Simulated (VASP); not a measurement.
# Mg2TiCr3S8 (R-3m) in VASP: single point with PBE

Aim: the single point of Mg2TiCr3S8 with PBE.

All numbers are computed with VASP 6.6.1; they aren't measurements. Logs are shortened: lines on timing, memory, paths and dates and some standing lists are left out, and cuts for length are marked.

## Step 1: The cell of the first run

It takes space group R-3m (No. 166, trigonal). The conventional cell has a = 7.285 Å, b = 7.285 Å, c = 17.652 Å, α = 90.00°, β = 90.00°, γ = 120.00°. Mg (site symmetry 3m) has 4 S at 2.44 to 2.45 Å within 3.2 Å. Ti (site symmetry -3m) has 6 S at 2.48 Å within 3.3 Å. Cr (site symmetry 2/m) has 6 S at 2.43 to 2.44 Å within 3.2 Å. S (site symmetry 3m) has 3 Cr at 2.44 Å and 1 Mg at 2.45 Å and 3 S at 3.23 Å within 3.3 Å. Within 3.4 Å of S (site symmetry m) lie 2 Cr at 2.43 Å and 1 Mg at 2.44 Å and 1 Ti at 2.48 Å and 3 S at 3.23 to 3.31 Å.

## Step 2: Single point, PBE, collinear spin, ferromagnetic start

Input file INCAR:

```
SYSTEM = Mg2TiCr3S8
PREC = Accurate
ENCUT = 520
EDIFF = 1E-7
ISMEAR = -1
SIGMA = 0.05
LREAL = .False.
LASPH = .True.
NELM = 150
ALGO = Normal
ISIF = 2
LWAVE = .False.
LCHARG = .False.
ISPIN = 2
MAGMOM = 0 0 1 3 3 3 0 0 0 0 0 0 0 0
LORBIT = 11
LMAXMIX = 4
GGA = PE
NBANDS = 67
KPAR = 4
```

Input file KPOINTS:

```
regular mesh
0
Gamma
  6 6 6
  0 0 0
```

Input file POSCAR:

```
Mg2TiCr3S8
1.0
    3.6424483509      2.1029685359      5.8839583811
   -3.6424483509      2.1029685359      5.8839583811
    0.0000000000     -4.2059370718      5.8839583811
Mg Ti Cr S
2 1 3 8
Direct
    0.8756402307      0.8756402307      0.8756402307
    0.1243597693      0.1243597693      0.1243597693
    0.5000000000      0.5000000000      0.5000000000
    0.5000000000      0.5000000000      0.0000000000
    0.0000000000      0.5000000000      0.5000000000
    0.5000000000      0.0000000000      0.5000000000
    0.7367449295      0.7367449295      0.7367449295
    0.2593481254      0.2593481254      0.7133000256
    0.2593481254      0.7133000256      0.2593481254
    0.7133000256      0.2593481254      0.2593481254
    0.7406518746      0.2866999744      0.7406518746
    0.2866999744      0.7406518746      0.7406518746
    0.2632550705      0.2632550705      0.2632550705
    0.7406518746      0.7406518746      0.2866999744
```

Potentials or basis: VASP PAW PBE potentials, release 64 (Mg, Ti_sv, Cr_pv, S).

On the command line:

```console
> cat potpaw_PBE.64/Mg/POTCAR potpaw_PBE.64/Ti_sv/POTCAR potpaw_PBE.64/Cr_pv/POTCAR potpaw_PBE.64/S/POTCAR > POTCAR
> mpirun -np 4 vasp_std > vasp.out
```

OUTCAR:

```text
SYSTEM = Mg2TiCr3S8
   PREC = Accurate
   ENCUT = 520
   EDIFF = 1E-7
   ISMEAR = -1
   LREAL = .False.
   LASPH = .True.
   NELM = 150
   ISIF = 2
   ISPIN = 2
   LORBIT = 11
   GGA = PE

 ion  position               nearest neighbor table
   1  0.876  0.876  0.876-  14 2.44  12 2.44  11 2.44   7 2.45
   2  0.124  0.124  0.124-   8 2.44   9 2.44  10 2.44  13 2.45
   3  0.500  0.500  0.500-   8 2.48  14 2.48  10 2.48  11 2.48  12 2.48   9 2.48
   4  0.500  0.500  0.000-   9 2.43  10 2.43  11 2.43  12 2.43   7 2.44  13 2.44
   5  0.000  0.500  0.500-   9 2.43  11 2.43   8 2.43  14 2.43  13 2.44   7 2.44
   6  0.500  0.000  0.500-  10 2.43  12 2.43   8 2.43  14 2.43  13 2.44   7 2.44
   7  0.737  0.737  0.737-   4 2.44   5 2.44   6 2.44   1 2.45
   8  0.259  0.259  0.713-   5 2.43   6 2.43   2 2.44   3 2.48
   9  0.259  0.713  0.259-   5 2.43   4 2.43   2 2.44   3 2.48
  10  0.713  0.259  0.259-   6 2.43   4 2.43   2 2.44   3 2.48
  11  0.741  0.287  0.741-   5 2.43   4 2.43   1 2.44   3 2.48
  12  0.287  0.741  0.741-   6 2.43   4 2.43   1 2.44   3 2.48
  13  0.263  0.263  0.263-   4 2.44   5 2.44   6 2.44   2 2.45
  14  0.741  0.741  0.287-   5 2.43   6 2.43   1 2.44   3 2.48

  LATTYP: Found a trigonal (rhomboedric) cell.
 ALAT       =     7.2326255871
 COS(alpha) =     0.4927467558

  Lattice vectors:

 A1 = (   3.6424483509,   2.1029685359,   5.8839583811)
 A2 = (  -3.6424483509,   2.1029685359,   5.8839583811)
 A3 = (   0.0000000000,  -4.2059370718,   5.8839583811)

Analysis of symmetry for initial positions (statically):
=====================================================================
 Subroutine PRICEL returns:
 Original cell was already a primitive cell.

 Routine SETGRP: Setting up the symmetry group for a
 trigonal (rhombohedral) supercell.

 Subroutine GETGRP returns: Found 12 space group operations
 (whereof 12 operations were pure point group operations)
 out of a pool of 12 trial point group operations.

The static configuration has the point symmetry D_3d.

Analysis of symmetry for dynamics (positions and initial velocities):
=====================================================================
 Subroutine PRICEL returns:
 Original cell was already a primitive cell.

 Routine SETGRP: Setting up the symmetry group for a
 trigonal (rhombohedral) supercell.

 Subroutine GETGRP returns: Found 12 space group operations
 (whereof 12 operations were pure point group operations)
 out of a pool of 12 trial point group operations.

The dynamic configuration has the point symmetry D_3d.

Analysis of structural, dynamic, and magnetic symmetry:
=====================================================================
 Subroutine PRICEL returns:
 Original cell was already a primitive cell.

 Routine SETGRP: Setting up the symmetry group for a
 trigonal (rhombohedral) supercell.

 Subroutine GETGRP returns: Found 12 space group operations
 (whereof 12 operations were pure point group operations)
 out of a pool of 12 trial point group operations.

The overall configuration has the point symmetry D_3d.

 Subroutine INISYM returns: Found 12 space group operations
 (whereof 12 operations are pure point group operations),
 and found     1 'primitive' translations

----------------------------------------------------------------------------------------

                                     Primitive cell

  volume of cell :     270.4251

  direct lattice vectors                    reciprocal lattice vectors
     3.642448351  2.102968536  5.883958381     0.137270306  0.079253048  0.056651205
    -3.642448351  2.102968536  5.883958381    -0.137270306  0.079253048  0.056651205
     0.000000000 -4.205937072  5.883958381     0.000000000 -0.158506096  0.056651205

  length of vectors
     7.232625587  7.232625587  7.232625587     0.168325701  0.168325701  0.168325701

  position of ions in fractional coordinates (direct lattice)
     0.875640231  0.875640231  0.875640231
     0.124359769  0.124359769  0.124359769
     0.500000000  0.500000000  0.500000000
     0.500000000  0.500000000  0.000000000
     0.000000000  0.500000000  0.500000000
     0.500000000  0.000000000  0.500000000
     0.736744929  0.736744929  0.736744929
     0.259348125  0.259348125  0.713300026
[... 102 lines left out ...]
   ISYM   =      2    0-nonsym 1-usesym 2-fastsym
   POTIM  = 0.5000    time-step for ionic-motion
   TEBEG  =    0.0;   TEEND  =   0.0 temperature during run
   PSTRESS=    0.0 pullay stress
   NELECT =     100.0000    total number of electrons
   NUPDOWN=      -1.0000    fix difference up-down
   EMIN   =  10.00;   EMAX   =-10.00  energy-range for DOS
   EFERMI =   0.00;   METHOD = LEGACY
   ISMEAR =    -1;   SIGMA  =   0.05  broadening in eV -4-tet -1-fermi 0-gaus
   EFERMI_NEDOS =   21; number of points for ismear=-14 and -15
   IALGO  =     38    algorithm
   IMIX   =      4    mixing-type and parameters
     AMIX     =   0.40;   BMIX     =  1.00
     AMIX_MAG =   1.60;   BMIX_MAG =  1.00
  volume/ion in A,a.u.               =      19.32       130.35
  Fermi-wavevector in a.u.,A,eV,Ry     =   1.175058  2.220537 18.786385  1.380760
  Thomas-Fermi vector in A             =   2.311445
   LORBIT       =     11    0 simple, 1 ext, 2 COOP (PROOUT), +10 PAW based schemes
   GGA     = PE    functional components
   LHFCALC =     F    Hartree Fock is set to
   AEXX    =    0.0000 exact exchange contribution
   IVDW    =     0    specifies the selected vdW correction
   LEPSILON=     F    determine dielectric tensor
   LRPA    =     F    only Hartree local field effects (RPA)
 spin polarized calculation
  energy-cutoff  :      520.00
  volume of cell :      270.43
 maximum number of plane-waves:      7335
 NGX is ok and might be reduce to    54

 number of electron     100.0000033 magnetization      10.1826495

 number of electron     100.0000033 magnetization       9.9072225

 Free energy of the ion-electron system (eV)
  ---------------------------------------------------
  ext. energy  EPLUGINS =         0.00000000
  ---------------------------------------------------
  free energy    TOTEN  =       -86.64211333 eV

  energy without entropy =      -86.60945012  energy(sigma->0) =      -86.62578172

 E-fermi :   5.5419     XC(G=0):  -9.7208

 val. band max:        5.5123302249   @ k =  -0.3333   0.3333   0.1667
 cond. band min:       5.5595653699   @ k =   0.1667   0.0000   0.0000
 fundamental gap:      0.0472351451
 Fermi energy:         5.5419023649

 spin component 1

 k-point     1 :       0.0000    0.0000    0.0000
  band No.  band energies     occupation
      1     -52.7059      1.00000
      2     -39.3354      1.00000
      3     -39.3254      1.00000
      4     -39.3254      1.00000
      5     -39.3115      1.00000
      6     -39.3115      1.00000
[... 1549 lines left out ...]
     61       6.4883      0.00000
     62       6.6528      0.00000

 [... further k-points ...]

 spin component 2

 k-point     1 :       0.0000    0.0000    0.0000
  band No.  band energies     occupation
      1     -52.0425      1.00000
      2     -36.3629      1.00000
      3     -36.3629      1.00000
      4     -36.3553      1.00000
      5     -36.3511      1.00000
      6     -36.3380      1.00000
[... 1549 lines left out ...]
     61       7.4326      0.00000
     62       7.8266      0.00000

 [... further k-points ...]

 [bands above 62 left out]

------------------------ aborting loop because EDIFF is reached ----------------------------------------

  FORCE on cell =-STRESS in cart. coord.  units (eV):
  Direction    XX          YY          ZZ          XY          YZ          ZX
  --------------------------------------------------------------------------------------
  -------------------------------------------------------------------------------------
  Total       -0.5269155     -0.5269155     -0.3675979     -0.0000000      0.0000000      0.0000000
  in kB       -3.1217962     -3.1217962     -2.1778930     -0.0000000      0.0000000      0.0000000
  external PRESSURE =      -2.8071618 kB  Pullay stress =       0.0000000 kB

 VOLUME and BASIS-vectors are now :
 -----------------------------------------------------------------------------
  energy-cutoff  :      520.00
  volume of cell :      270.43
      direct lattice vectors                 reciprocal lattice vectors
     3.642448351  2.102968536  5.883958381     0.137270306  0.079253048  0.056651205
    -3.642448351  2.102968536  5.883958381    -0.137270306  0.079253048  0.056651205
     0.000000000 -4.205937072  5.883958381     0.000000000 -0.158506096  0.056651205

 POSITION                                       TOTAL-FORCE (eV/Angst)
 -----------------------------------------------------------------------------------
      0.00000      0.00000     15.45669         0.000000     -0.000000      0.003190
      0.00000      0.00000      2.19518         0.000000     -0.000000     -0.003190
      0.00000      0.00000      8.82594         0.000000     -0.000000     -0.000000
      0.00000      2.10297      5.88396         0.000000     -0.000000     -0.000000
     -1.82122     -1.05148      5.88396         0.000000     -0.000000     -0.000000
      1.82122     -1.05148      5.88396         0.000000     -0.000000     -0.000000
      0.00000      0.00000     13.00493         0.000000     -0.000000      0.023223
      0.00000     -1.90929      7.24901         0.000000     -0.008641      0.001917
     -1.65350      0.95465      7.24901        -0.007483      0.004321      0.001917
      1.65350      0.95465      7.24901         0.007483      0.004321      0.001917
      1.65350     -0.95465     10.40286         0.007483     -0.004321     -0.001917
     -1.65350     -0.95465     10.40286        -0.007483     -0.004321     -0.001917
      0.00000      0.00000      4.64695         0.000000     -0.000000     -0.023223
      0.00000      1.90929     10.40286         0.000000      0.008641     -0.001917
 -----------------------------------------------------------------------------------
    total drift:                               -0.000000     -0.000000      0.000000

  FREE ENERGIE OF THE ION-ELECTRON SYSTEM (eV)
  ---------------------------------------------------
  free  energy   TOTEN  =       -86.6421133294 eV

  energy  without entropy=      -86.6094501179  energy(sigma->0) =      -86.62578172

 total charge

# of ion       s       p       d       tot
------------------------------------------
    1        0.169   0.143   0.037   0.349
    2        0.169   0.143   0.037   0.349
    3        2.176   6.153   1.801  10.129
    4        0.270   6.259   4.045  10.574
    5        0.270   6.259   4.045  10.574
    6        0.270   6.259   4.045  10.574
    7        1.323   2.434   0.000   3.757
    8        1.323   2.448   0.000   3.771
    9        1.323   2.448   0.000   3.771
   10        1.323   2.448   0.000   3.771
   11        1.323   2.448   0.000   3.771
   12        1.323   2.448   0.000   3.771
   13        1.323   2.434   0.000   3.757
   14        1.323   2.448   0.000   3.771
--------------------------------------------------
tot         13.908  44.770  14.010  72.688

 magnetization (x)

# of ion       s       p       d       tot
------------------------------------------
    1        0.007   0.005   0.001   0.013
    2        0.007   0.005   0.001   0.013
    3        0.015   0.013   0.651   0.679
    4        0.039   0.035   2.882   2.957
    5        0.039   0.035   2.882   2.957
    6        0.039   0.035   2.882   2.957
    7       -0.005  -0.068   0.000  -0.073
    8       -0.004  -0.051   0.000  -0.055
    9       -0.004  -0.051   0.000  -0.055
   10       -0.004  -0.051   0.000  -0.055
   11       -0.004  -0.051   0.000  -0.055
   12       -0.004  -0.051   0.000  -0.055
   13       -0.005  -0.068   0.000  -0.073
   14       -0.004  -0.051   0.000  -0.055
--------------------------------------------------
tot          0.117  -0.315   9.298   9.099
```

Run time: 5.9 min. Hardware: 4 MPI ranks of AMD EPYC 9R45 (Zen 5), shared host; peak memory 1.1 GiB.

What came out:

```
Free energy                                           : -86.6421 eV
Pressure                                              : -0.3 GPa
Largest force                                         : 0.023 eV/Å
Net moment                                            : 9.91 μB per cell
Site moments                                          : Mg +0.01; Ti +0.68; Cr +2.96; S -0.07, -0.06 (each value once) μB
Valence electrons inside the program's atomic spheres : Mg 0.35; Ti 10.13; Cr 10.57; S 3.76, 3.77 (each value once)
```

Forces in eV/Å, atoms in the order of the input:
```
Mg   0.000  0.000  0.003
Mg   0.000  0.000 -0.003
Ti   0.000  0.000  0.000
Cr   0.000  0.000  0.000
Cr   0.000  0.000  0.000
Cr   0.000  0.000  0.000
S    0.000  0.000  0.023
S    0.000 -0.009  0.002
S   -0.007  0.004  0.002
S    0.007  0.004  0.002
S    0.007 -0.004 -0.002
S   -0.007 -0.004 -0.002
S    0.000  0.000 -0.023
S    0.000  0.009 -0.002
```

Caveat: the run started ferromagnetic, and an antiferromagnetic order may lie lower in energy.
